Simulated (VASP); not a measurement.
Wanted: the native input for a VASP 6.6.1 run.

| Property | Result |
| --- | --- |
| Task | single point |
| Functional | PBE |
| Potentials or basis | VASP PAW PBE potentials, release 64 (Ir, Pt) |
| Cutoff | 500 eV |
| k mesh | 6 × 6 × 6 |
| Occupations | gaussian, width 0.1 eV |
| Spin | no spin polarisation |
| Dipole correction | no |
| Further INCAR settings | ALGO = Normal; EDIFF = 1e-06; NBANDS = 26 |

The structure of Ir3Pt lies in POSCAR:

```
Ir3Pt
1.0
    0.0000000000      3.1244234010      3.1244234010
    3.1244234010      0.0000000000      3.1244234010
    3.1244234010      3.1244234010      0.0000000000
Ir Pt
3 1
Direct
    0.2500000000      0.2500000000      0.2500000000
    0.7500000000      0.7500000000      0.7500000000
    0.5000000000      0.5000000000      0.5000000000
    0.0000000000      0.0000000000      0.0000000000
```

The cell was generated, and may not be a known phase.

One way to write it, as run:

INCAR

```
  ALGO = Normal
  EDIFF = 1E-6
  ENCUT = 500
  GGA = PE
  GGA_COMPAT = False
  ISIF = 2
  ISMEAR = 0
  LASPH = True
  LCHARG = False
  LREAL = False
  LWAVE = False
  NBANDS = 26
  NELM = 120
  PREC = Accurate
  SIGMA = 0.1
```

KPOINTS

```
k-points
0
Gamma
  6 6 6
```

Potentials or basis: VASP PAW PBE potentials, release 64 (Ir, Pt).

Command:

```console
$ cat potpaw_PBE.64/Ir/POTCAR potpaw_PBE.64/Pt/POTCAR > POTCAR
$ mpirun -np 1 vasp_std > vasp.out
```

Results of the run:

The pressure is 0.1 GPa. The band gap on the k mesh is zero (an odd number of electrons rules out a gap without spin polarisation).

Caveat: spin-orbit coupling is left out, which moves the levels of the heavy elements.

Wall time 20 s on 1 thread of Intel Xeon 8481C, with other jobs on the host, peak memory 0.18 GiB.
